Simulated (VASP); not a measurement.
# MgB2 (P6/mmm) in VASP: notebook, part 2 of 2

VASP 6.6.1.

### Step 3. Single point, r2SCAN (9.92 Å³/atom)

This run uses another cell than the first one, of 9.92 Å³/atom.

POSCAR reads:

```
MgB2
1.0
    3.1024329723      0.0000000000      0.0000000000
   -1.5512164862      2.6867857676      0.0000000000
    0.0000000000      0.0000000000      3.5716641686
Mg B
1 2
Direct
    0.0000000000      0.0000000000      0.0000000000
    0.3333333333      0.6666666667      0.5000000000
    0.6666666667      0.3333333333      0.5000000000
```

INCAR.step1 reads:

```
  ALGO = Normal
  EDIFF = 1E-5
  ENCUT = 920
  GGA = PE
  GGA_COMPAT = False
  ISMEAR = 0
  LASPH = True
  LCHARG = False
  LREAL = False
  LWAVE = True
  NBANDS = 15
  NELM = 120
  PREC = Accurate
  SIGMA = 0.05
```

INCAR.step2 reads:

```
  ALGO = Normal
  EDIFF = 1E-6
  ENCUT = 920
  GGA_COMPAT = False
  ISIF = 2
  ISMEAR = 0
  ISTART = 1
  LASPH = True
  LCHARG = True
  LELF = True
  LMIXTAU = True
  LREAL = False
  LVHAR = True
  LWAVE = False
  METAGGA = R2SCAN
  NBANDS = 15
  NELM = 120
  PREC = Accurate
  SIGMA = 0.05
```

KPOINTS reads:

```
k-points
0
Gamma
  14 14 12
```

Potentials or basis: VASP PAW PBE potentials, release 64 (Mg_sv, B).

Run with:

```console
> cat potpaw_PBE.64/Mg_sv/POTCAR potpaw_PBE.64/B/POTCAR > POTCAR
> cp INCAR.step1 INCAR
> mpirun -np 1 vasp_std > vasp.out
> cp INCAR.step2 INCAR
> mpirun -np 1 vasp_std > vasp.out
```

OUTCAR:

```text
EDIFF = 1E-6
   ENCUT = 920
   ISIF = 2
   ISMEAR = 0
   ISTART = 1
   LASPH = True
   LREAL = False
   METAGGA = R2SCAN
   NELM = 120
   PREC = Accurate

 ion  position               nearest neighbor table
   1  0.000  0.000  0.000-
   2  0.333  0.667  0.500-   3 1.79   3 1.79   3 1.79
   3  0.667  0.333  0.500-   2 1.79   2 1.79   2 1.79

  LATTYP: Found a hexagonal cell.
 ALAT       =     3.1024329723
 C/A-ratio  =     1.1512461995

  Lattice vectors:

 A1 = (   3.1024329723,   0.0000000000,   0.0000000000)
 A2 = (  -1.5512164862,   2.6867857676,   0.0000000000)
 A3 = (   0.0000000000,   0.0000000000,   3.5716641686)

Analysis of symmetry for initial positions (statically):
=====================================================================
 Subroutine PRICEL returns:
 Original cell was already a primitive cell.

 Routine SETGRP: Setting up the symmetry group for a
 hexagonal supercell.

 Subroutine GETGRP returns: Found 24 space group operations
 (whereof 24 operations were pure point group operations)
 out of a pool of 24 trial point group operations.

[... 171 lines left out ...]

 k-point     1 :       0.0000    0.0000    0.0000
  band No.  band energies     occupation
      1     -73.4154      2.00000
      2     -38.5245      2.00000
      3     -38.5245      2.00000
      4     -38.5040      2.00000
      5      -8.1230      2.00000
      6       1.7889      2.00000
      7       5.3460      0.00000
      8       5.3460      0.00000
      9       6.7240      0.00000
     10      11.5412      0.00000
     11      11.5412      0.00000
     12      13.2659      0.00000
     13      15.5600      0.00000
     14      18.6226      0.00000
[... 401 lines left out ...]
      2     -38.5525      2.00000
      3     -38.5470      2.00000
      4     -38.4978      2.00000
      5      -3.1429      2.00000
      6      -2.5846      2.00000
      7      -0.8087      2.00000
      8       6.3341      0.00000
      9       7.2096      0.00000
     10      11.1799      0.00000
     11      11.5561      0.00000
     12      14.2248      0.00000
     13      14.5916      0.00000
     14      17.3210      0.00000
     15      18.3909      0.00000

 [... further k-points ...]
[... 5 lines left out ...]
  --------------------------------------------------------------------------------------
  -------------------------------------------------------------------------------------
  Total       -1.0040646     -1.0040646     -0.9713074      0.0000000      0.0000000      0.0000000
  in kB      -54.0338833    -54.0338833    -52.2710474      0.0000000      0.0000000      0.0000000
  external PRESSURE =     -53.4462714 kB  Pullay stress =       0.0000000 kB

 VOLUME and BASIS-vectors are now :
 -----------------------------------------------------------------------------
  energy-cutoff  :      920.00
  volume of cell :       29.77
      direct lattice vectors                 reciprocal lattice vectors
     3.102432972  0.000000000  0.000000000     0.322327673  0.186095969  0.000000000
    -1.551216486  2.686785768  0.000000000     0.000000000  0.372191937  0.000000000
     0.000000000  0.000000000  3.571664169     0.000000000  0.000000000  0.279981530

 POSITION                                       TOTAL-FORCE (eV/Angst)
 -----------------------------------------------------------------------------------
      0.00000      0.00000      0.00000         0.000000      0.000000      0.000000
     -0.00000      1.79119      1.78583         0.000000      0.000000     -0.000000
      1.55122      0.89560      1.78583        -0.000000     -0.000000      0.000000
 -----------------------------------------------------------------------------------
    total drift:                                0.000000     -0.000000      0.000000

  FREE ENERGIE OF THE ION-ELECTRON SYSTEM (eV)
  ---------------------------------------------------
  free  energy   TOTEN  =       -19.3992178923 eV

  energy  without entropy=      -19.3983777429  energy(sigma->0) =      -19.39879782
```

OSZICAR.step1:

```text
N       E                     dE             d eps       ncg     rms          rms(c)
DAV:   1     0.127802837137E+03    0.12780E+03   -0.12774E+04  5040   0.173E+03
DAV:   2    -0.119542330979E+02   -0.13976E+03   -0.13337E+03  6027   0.388E+02
DAV:   3    -0.169493441990E+02   -0.49951E+01   -0.49414E+01  7785   0.670E+01
DAV:   4    -0.170150411123E+02   -0.65697E-01   -0.65679E-01  5535   0.715E+00
DAV:   5    -0.170161709905E+02   -0.11299E-02   -0.11299E-02  7139   0.769E-01    0.693E+00
DAV:   6    -0.155550757845E+02    0.14611E+01   -0.88003E-01  6237   0.696E+00    0.323E+00
DAV:   7    -0.153063853926E+02    0.24869E+00   -0.52546E-01  6503   0.464E+00    0.788E-01
DAV:   8    -0.153078279636E+02   -0.14426E-02   -0.74205E-02  5894   0.242E+00    0.461E-01
DAV:   9    -0.153004206272E+02    0.74073E-02   -0.67218E-03  5957   0.672E-01    0.821E-02
DAV:  10    -0.153001140975E+02    0.30653E-03   -0.15026E-03  6720   0.306E-01    0.442E-02
DAV:  11    -0.153001312941E+02   -0.17197E-04   -0.80730E-05  5733   0.757E-02    0.188E-02
DAV:  12    -0.153001267147E+02    0.45794E-05   -0.84589E-06  5046   0.254E-02
   1 F= -.15300127E+02 E0= -.15299686E+02  d E =-.882427E-03
```

Wall time 7.2 min (1 thread of Intel Xeon Platinum 8259CL at 2.50GHz (Skylake/Cascade Lake), shared host); peak memory 0.31 GiB.

Results:

| Item | Value |
| --- | --- |
| Free energy | -19.3992 eV |
| Pressure | -5.3 GPa |
| Band gap on the k mesh | zero (bands 8 and 9 overlap by 3.02 eV) |

Caveat: the cell stands under tension; the PAW data sets were made with another functional, which shifts forces and pressure a little.
